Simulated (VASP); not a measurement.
Input of a VASP 6.6.1 run:

Contents of INCAR:

```
SYSTEM = CO
PREC = Accurate
ENCUT = 520
EDIFF = 1E-6
ISMEAR = 0
SIGMA = 0.005
LREAL = .FALSE.
LASPH = .TRUE.
NELM = 100
ALGO = Normal
ISIF = 2
LWAVE = .FALSE.
LCHARG = .FALSE.
GGA = PE
NBANDS = 12
ISYM = 0
```

File KPOINTS:

```
regular mesh
0
G
  1 1 1
  0 0 0
```

POSCAR

```
CO
1.0
   15.0000000000      0.0000000000      0.0000000000
    0.0000000000     15.5000000000      0.0000000000
    0.0000000000      0.0000000000     16.0000000000
C O
1 1
Direct
    0.5018288965      0.4990307545      0.4645799042
    0.4981711035      0.5009692455      0.5354200958
```

Potentials or basis: VASP PAW PBE potentials, release 64 (C, O).

Run with:

```sh
$ cat potpaw_PBE.64/C/POTCAR potpaw_PBE.64/O/POTCAR > POTCAR
$ mpirun -np 1 vasp_gam > vasp.out
```

**Question.** What does it give for the largest force?

**Answer.** 0.946 eV/Å.

**Question.** Predict the gap between the frontier levels.

**Answer.** 6.97 eV.

Forces on the atoms (eV/Å):
```
C    0.046 -0.025 -0.944
O   -0.046  0.025  0.944
```

Time and hardware: the PBE single point behind this (2 atoms in its input) needed 5 min on one MPI rank of AMD EPYC 7R13 (Zen 3). The host was shared, so the time is rough.
